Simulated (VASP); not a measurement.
# ZnB15P15 (a cell with a defect) in VASP: settings compared, part 2 of 2

VASP 6.6.1.

### 3 Single point, PBE, collinear spin

Input file INCAR:

```
SYSTEM = ZnB15P15
PREC = Accurate
ENCUT = 420
EDIFF = 1E-6
ISMEAR = -1
SIGMA = 0.01
LREAL = Auto
LASPH = .True.
NELM = 200
ALGO = Normal
ISIF = 2
LWAVE = .False.
LCHARG = .False.
ISPIN = 2
MAGMOM = 0.01 0.02 0.07 0.01 0 0.01 0.02 0.02 0.01 0.01 0.02 0 0.06 0 0.01 0.02 0.01 0.01 0.01 0.01 0 0.02 0 0.01 0 0.01 0.02 0.01 0 0 0
LORBIT = 11
NUPDOWN = 1.0
GGA = PE
NELECT = 133.0
NBANDS = 91
GGA_COMPAT = .False.
```

Input file KPOINTS:

```
Automatic mesh
0
Gamma
  1 1 1
  0 0 0
```

Input file POSCAR:

```
ZnB15P15
1.0
   -4.5480984036      4.5480984036     -4.5480984036
    4.5480984036      4.5480984036      4.5480984036
    4.5480984036     -4.5480984036     -4.5480984036
B Zn P
15 1 15
Direct
    0.0045061165     -0.0018606138      0.0015007312
    0.0044368764      0.2490551257      0.7484561563
    0.0116765634      0.5022236324      0.5136151971
    0.0075669537      0.7607832841      0.2514959924
    0.2565395683      0.0006071815      0.7526215032
    0.2545885826      0.2482379694      0.5017446961
    0.2562507817      0.7510304267      0.0003634660
    0.5075308083      0.0023304372      0.5029644789
    0.5033589488      0.2528718125      0.2516366811
    0.5022323968      0.4997002743      0.0017832644
    0.5075888075      0.7523036113      0.7548089298
    0.7561309016      0.0018590734      0.2516755783
    0.7496156160      0.2403723656     -0.0103584510
    0.7555071606      0.4996844020      0.7505267424
    0.7519583105      0.7494268498      0.5013139676
    0.0890171303      0.4935304453      0.2513997219
    0.0051411863     -0.0004585461      0.7511175066
    0.0059856263      0.2505866275      0.5013374370
    0.0060629236      0.7472140810      0.0007375831
    0.2568803483     -0.0019897942      0.5024433932
    0.2480516964      0.2471697868      0.2516312963
    0.2483690700      0.4992513952     -0.0022407116
    0.2567721660      0.7508945037      0.7525770598
    0.5048958017      0.0007752337      0.2516419303
    0.5108920340      0.2532141887      0.0037144361
    0.5056894073      0.5000954715      0.7521603801
    0.5021273530      0.7531371179      0.5055012712
    0.7564186109      0.0010303979      0.0020940970
    0.7559593987      0.2501337908      0.7507603934
    0.7589098745      0.5010911206      0.4995257324
    0.7557103497      0.7473479197      0.2515498908
```

Potentials or basis: VASP PAW PBE potentials, release 64 (B, Zn, P).

Launch:

```sh
cat potpaw_PBE.64/B/POTCAR potpaw_PBE.64/Zn/POTCAR potpaw_PBE.64/P/POTCAR > POTCAR
mpirun -np 1 vasp_gam > vasp.out
```

OUTCAR:

```text
SYSTEM = ZnB15P15
   PREC = Accurate
   ENCUT = 420
   EDIFF = 1E-6
   ISMEAR = -1
   LREAL = Auto
   LASPH = .True.
   NELM = 200
   ISIF = 2
   ISPIN = 2
   LORBIT = 11
   NUPDOWN = 1.0
   GGA = PE
   NELECT = 133.0

 ion  position               nearest neighbor table
   1  0.005  0.998  0.002-  21 1.95  28 1.96  17 1.98  19 1.98
   2  0.004  0.249  0.748-  22 1.95  18 1.95  29 1.97  17 1.97
   3  0.012  0.502  0.514-  23 1.93  18 1.94  30 1.95  16 2.33
   4  0.008  0.761  0.251-  19 1.94  20 1.94  31 1.95  16 2.40
   5  0.257  0.001  0.753-  20 1.96  23 1.97  17 1.97  25 1.99
   6  0.255  0.248  0.502-  21 1.95  18 1.96  26 1.98  20 1.98
   7  0.256  0.751  0.000-  23 1.95  22 1.96  19 1.96  24 1.97
   8  0.508  0.002  0.503-  29 1.95  27 1.96  20 1.96  24 1.97
   9  0.503  0.253  0.252-  25 1.97  30 1.97  24 1.99  21 2.00
  10  0.502  0.500  0.002-  25 1.97  31 1.97  26 1.98  22 1.99
  11  0.508  0.752  0.755-  27 1.95  28 1.96  23 1.97  26 1.97
  12  0.756  0.002  0.252-  28 1.96  18 1.96  24 1.98  31 2.00
  13  0.750  0.240  0.990-  29 1.93  28 1.94  25 1.95  16 2.33
  14  0.756  0.500  0.751-  19 1.97  29 1.97  26 1.97  30 1.99
  15  0.752  0.749  0.501-  30 1.97  31 1.97  17 1.98  27 1.99
  16  0.089  0.494  0.251-  13 2.33   3 2.33   4 2.40  21 2.64  22 2.70  27 2.70
  17  0.005  1.000  0.751-   5 1.97   2 1.97  15 1.98   1 1.98
  18  0.006  0.251  0.501-   3 1.94   2 1.95   6 1.96  12 1.96
  19  0.006  0.747  0.001-   4 1.94   7 1.96  14 1.97   1 1.98
  20  0.257  0.998  0.502-   4 1.94   8 1.96   5 1.96   6 1.98
[... 433 lines left out ...]
    -4.548098404  4.548098404 -4.548098404     0.000000000  0.109936056 -0.109936056
     4.548098404  4.548098404  4.548098404     0.109936056  0.109936056  0.000000000
     4.548098404 -4.548098404 -4.548098404     0.109936056  0.000000000 -0.109936056

 POSITION                                       TOTAL-FORCE (eV/Angst)
 -----------------------------------------------------------------------------------
      4.52597      4.55330      4.51232         0.434610      0.209590      0.151699
      4.51660     -2.25115     -2.29150         0.727814     -0.374466      0.131109
      4.56703      0.00130     -0.10492        -0.122746      0.288068     -0.133553
      4.56953      2.35070      2.28187         0.059011      0.002952      0.061547
      2.25899     -2.25347     -4.58700         0.011463     -0.128994     -0.039373
      2.25310      0.00492     -2.31087         0.156987      0.201971      0.443186
[... 23 lines left out ...]
      1.09931      3.45872     -3.44448        -0.164041     -0.039708      0.113393
      1.10604      5.69198     -1.18211        -0.164636      0.080994     -0.179044
 -----------------------------------------------------------------------------------
    total drift:                               -0.007007      0.003473      0.000044

  FREE ENERGIE OF THE ION-ELECTRON SYSTEM (eV)
  ---------------------------------------------------
  free  energy   TOTEN  =      -180.7824057043 eV

  energy  without entropy=     -180.7806460567  energy(sigma->0) =     -180.78152588

 total charge

# of ion       s       p       d       tot
------------------------------------------
    1        0.669   1.276   0.000   1.945
    2        0.663   1.294   0.000   1.957
    3        0.667   1.230   0.000   1.897
    4        0.670   1.198   0.000   1.868
    5        0.660   1.274   0.000   1.934
    6        0.668   1.276   0.000   1.944
[... 23 lines left out ...]
   30        0.987   1.583   0.000   2.571
   31        0.985   1.579   0.000   2.564
--------------------------------------------------
tot         25.459  43.116   9.697  78.272

 magnetization (x)

# of ion       s       p       d       tot
------------------------------------------
    1        0.006   0.000   0.000   0.006
    2        0.002   0.018   0.000   0.020
    3        0.006   0.064   0.000   0.070
    4       -0.000   0.006   0.000   0.006
    5        0.001   0.003   0.000   0.003
    6        0.006   0.000   0.000   0.006
[... 23 lines left out ...]
   30        0.001  -0.002   0.000  -0.001
   31       -0.001  -0.001   0.000  -0.002
--------------------------------------------------
tot          0.092   0.281   0.007   0.380
```

OSZICAR:

```text
N       E                     dE             d eps       ncg     rms          rms(c)
DAV:   1     0.988875185046E+03    0.98888E+03   -0.56591E+04   364   0.123E+03
DAV:   2    -0.524360314982E+02   -0.10413E+04   -0.97558E+03   460   0.291E+02
DAV:   3    -0.186256967484E+03   -0.13382E+03   -0.12777E+03   434   0.103E+02
DAV:   4    -0.192288151885E+03   -0.60312E+01   -0.59212E+01   456   0.239E+01
DAV:   5    -0.192414660366E+03   -0.12651E+00   -0.12573E+00   448   0.360E+00    0.280E+01
DAV:   6    -0.182061513270E+03    0.10353E+02   -0.23037E+01   517   0.348E+01    0.153E+01
DAV:   7    -0.180888756813E+03    0.11728E+01   -0.86790E+00   520   0.135E+01    0.630E+00
DAV:   8    -0.180766946054E+03    0.12181E+00   -0.83787E-01   496   0.102E+01    0.251E+00
DAV:   9    -0.180776686136E+03   -0.97401E-02   -0.31505E-01   472   0.204E+00    0.108E+00
DAV:  10    -0.180781312657E+03   -0.46265E-02   -0.22525E-02   480   0.534E-01    0.456E-01
DAV:  11    -0.180781990224E+03   -0.67757E-03   -0.24121E-03   432   0.205E-01    0.214E-01
DAV:  12    -0.180782234084E+03   -0.24386E-03   -0.74748E-04   408   0.898E-02    0.892E-02
DAV:  13    -0.180782359814E+03   -0.12573E-03   -0.22320E-04   416   0.438E-02    0.464E-02
DAV:  14    -0.180782393968E+03   -0.34154E-04   -0.42350E-05   432   0.246E-02    0.256E-02
DAV:  15    -0.180782404397E+03   -0.10429E-04   -0.15702E-05   384   0.153E-02    0.785E-03
DAV:  16    -0.180782405528E+03   -0.11316E-05   -0.33271E-06   312   0.919E-03    0.441E-03
DAV:  17    -0.180782405704E+03   -0.17607E-06   -0.10437E-06   208   0.333E-03
   1 F= -.18078241E+03 E0= -.18078153E+03  d E =-.175965E-02  mag=     1.0000
```

stdout:

```text
POSCAR found type information on POSCAR B ZnP
 POSCAR found :  3 types and      31 ions
 scaLAPACK will be used
 LDA part: xc-table for (Slater+PW92), standard interpolation
 POSCAR, INCAR and KPOINTS ok, starting setup
 FFT: planning ... GRIDC
 FFT: planning ... GRID_SOFT
 FFT: planning ... GRID
 WAVECAR not read
 entering main loop
 the old and the new charge density differ
 old charge density:   132.00000 new  133.00000
    0.280E+01
```

Wall time 3.7 min (1 thread of Intel Xeon (Emerald Rapids), shared host); peak memory 0.5 GiB.

What came out:

| Item | Value |
| --- | --- |
| Free energy | -180.7824 eV |
| Largest force | 0.829 eV/Å |
| Net moment | 1.00 μB per cell |
| Site moments | B +0.01, +0.02, +0.07, +0.00, -0.00 (each value once); Zn +0.03; P +0.01, +0.00, -0.00, +0.03, -0.01 (each value once) μB |
| Valence electrons inside the program's atomic spheres | B 1.95, 1.96, 1.90, 1.87, 1.93, 1.94, 1.91, 1.92 (each value once); Zn 10.76; P 2.57, 2.58, 2.55, 2.56 (each value once) |

Forces in eV/Å, atoms in the order of the input:
```
B    0.435  0.210  0.152
B    0.728 -0.374  0.131
B   -0.123  0.288 -0.134
B    0.059  0.003  0.062
B    0.011 -0.129 -0.039
B    0.157  0.202  0.443
B    0.235 -0.467 -0.081
B   -0.101 -0.457  0.232
B    0.297  0.052  0.304
B    0.198 -0.015 -0.189
B    0.127 -0.377  0.722
B    0.001  0.076 -0.003
B   -0.131  0.280 -0.103
B   -0.037 -0.125  0.009
B   -0.180 -0.018  0.207
Zn   0.234 -0.034  0.214
P    0.018  0.243 -0.250
P   -0.325  0.324  0.159
P   -0.069 -0.317 -0.501
P   -0.489 -0.317 -0.071
P   -0.024 -0.136 -0.037
P   -0.107 -0.126 -0.013
P   -0.533  0.245  0.134
P   -0.173  0.300 -0.174
P    0.098 -0.039 -0.176
P   -0.259  0.248  0.039
P   -0.018 -0.131 -0.117
P    0.164  0.324 -0.314
P    0.137  0.229 -0.541
P   -0.164 -0.040  0.113
P   -0.165  0.081 -0.179
```

Caveat: the k points lie up to 0.98 Å⁻¹ apart, too coarse for converged energies, forces and pressures; the cell carries a net charge on a neutralising background, which shifts energy and pressure; the total moment is fixed, so each spin has its own Fermi level and the state may be an excited one.
